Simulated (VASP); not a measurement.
A run of VASP 6.6.1 is set up as follows.

File INCAR:

```
PREC = Accurate
ENCUT = 520
EDIFF = 1E-8
ISMEAR = -1
SIGMA = 0.03
LREAL = False
LASPH = True
NELM = 80
ALGO = Normal
ISIF = 2
LWAVE = False
LCHARG = False
GGA = PE
LEFG = True
NBANDS = 10
```

KPOINTS

```
Automatic mesh
0
Gamma
  14 14 14
```

File POSCAR:

```
I
1.0
   -2.1181540034      2.1181540034      2.1181540034
    2.1181540034     -2.1181540034      2.1181540034
    2.1181540034      2.1181540034     -2.1181540034
I
1
Direct
    0.0000000000      0.0000000000      0.0000000000
```

Potentials or basis: VASP PAW PBE potentials, release 64 (I).

Run with:

```bash
$ cat potpaw_PBE.64/I/POTCAR > POTCAR
$ mpirun -np 1 vasp_std > vasp.out
```

Problem. What does it give for the band gap on the k mesh?

Solution. Zero (an odd number of electrons rules out a gap without spin polarisation).

Problem. Predict the pressure.

Solution. -1.2 GPa.

Caveat: spin-orbit coupling is left out, which moves the levels of the heavy elements; an odd number of electrons without spin polarisation forces a metal; a magnetic or distorted state may lie lower.

The VASP run behind this took 30 s of wall time on one MPI rank of Intel Xeon 8481C. The host was shared with other jobs.
